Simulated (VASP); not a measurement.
Here is a VASP 6.6.1 calculation.

File INCAR:

```
SYSTEM = Al
PREC = Accurate ; ENCUT = 500
EDIFF = 1E-7 ; ISMEAR = 1
SIGMA = 0.1 ; LREAL = .FALSE.
LASPH = .TRUE. ; NELM = 120
ALGO = Normal ; ISIF = 3
LWAVE = .FALSE. ; LCHARG = .FALSE.
GGA = PS ; IBRION = 2
NSW = 80 ; EDIFFG = -0.005
GGA_COMPAT = .FALSE. ; NELMIN = 4
```

File KPOINTS:

```
regular mesh
0
G
  24 24 24
  0 0 0
```

POSCAR

```
Al
1.0
    0.0000000000      2.0200000000      2.0200000000
    2.0200000000      0.0000000000      2.0200000000
    2.0200000000      2.0200000000      0.0000000000
Al
1
Direct
    0.0000000000      0.0000000000      0.0000000000
```

Potentials or basis: VASP PAW PBE potentials, release 64 (Al).

Launch:

```sh
$ cat potpaw_PBE.64/Al/POTCAR > POTCAR
$ mpirun -np 1 vasp_std > vasp.out
```

(1) Predict the relaxed cell.

(2) Estimate the band gap on the k mesh.

## Answers

(1) a = 2.838 Å, b = 2.838 Å, c = 2.838 Å, α = 60.00°, β = 60.00°, γ = 60.00°.

(2) zero (an odd number of electrons rules out a gap without spin polarisation).

Time and hardware: the PBEsol cell relaxation behind this needed 31 s on one MPI rank of Intel Xeon 8481C. The host was shared with other jobs, which can slow a run.
